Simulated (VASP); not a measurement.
# Rb3N: single point with PBE

Rb3N:

```
Rb N
1.0
     0.00000    3.94473    3.94473
     3.94473    0.00000    3.94473
     3.94473    3.94473    0.00000
Rb N
3 1
Direct
  0.75000 0.75000 0.75000
  0.25000 0.25000 0.25000
  0.00000 0.00000 0.00000
  0.50000 0.50000 0.50000
```

The cell was generated, and may not be a known phase.

| Quantity | Value |
| --- | --- |
| Program | VASP 6.6.1 |
| Task | single point |
| Functional | PBE |
| Potentials or basis | VASP PAW PBE potentials, release 64 (Rb_sv, N) |
| Cutoff | 600 eV |
| k mesh | 3 × 3 × 3 |
| Occupations | gaussian, width 0.15 eV |
| Spin | no spin polarisation |
| Dipole correction | no |
| Further INCAR settings | ALGO = Normal; EDIFF = 1e-06; NBANDS = 24 |

```yaml
Pressure: 0.2 GPa
Band_gap_on_the_k_mesh: zero (bands 16 and 17 overlap by 0.20 eV)
```

Levels at points of the mesh, in eV from the Fermi level:
```
           k point  band 12  band 13  band 14  band 15  band 16  band 17  band 18  band 19  band 20  band 21
(0.00, 0.00, 0.00)   -12.16   -10.76    -0.44    -0.35    -0.35    -0.35     1.52     1.52     3.84     3.84
```

It took 28 s on 1 thread of Intel Xeon 8481C (shared host), peak memory 0.3 GiB.

Caveat: the k points lie up to 0.46 Å⁻¹ apart; semilocal functionals underestimate gaps, and a narrow one can read as zero.
